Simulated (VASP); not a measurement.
# Pt: single point with r2SCAN

The system is Pt.

```
Pt
1.0
    -1.55706    1.55706    1.55706
     1.55706   -1.55706    1.55706
     1.55706    1.55706   -1.55706
Pt
1
Direct
  0.00000 0.00000 0.00000
```

This isn't the form of Pt at room conditions, which is fcc.

```json
{"Program": "VASP 6.6.1", "Task": "single point", "Functional": "r2SCAN", "Potentials or basis": "VASP PAW PBE potentials, release 64 (Pt)", "Cutoff": "550 eV", "k mesh": "8 × 8 × 8", "Occupations": "gaussian, width 0.1 eV", "Spin": "no spin polarisation"}
```

- Pressure: 9.4 GPa
- Band gap on the k mesh: zero (bands 5 and 6 overlap by 2.30 eV)

Levels at points of the mesh, in eV from the Fermi level:
```
           k point  band 2  band 3  band 4  band 5  band 6  band 7  band 8  band 9
(0.00, 0.00, 0.00)   -3.93   -3.93   -3.93   -1.26   -1.26   17.98   17.98   17.98
(0.50, 0.00, 0.00)   -5.52   -1.43   -0.90    0.21    1.14    6.96   13.98   16.96
(0.50, 0.50, 0.50)   -6.86    0.55    0.55    0.55    8.15    8.15    8.15   14.07
```

Wall time 30 s on 1 thread of Intel Xeon 8481C, on a shared host, peak memory 0.14 GiB.

Caveat: the cell stands under pressure; the PAW data sets were made with another functional, which shifts forces and pressure a little; spin-orbit coupling is left out, which moves the levels of the heavy elements.
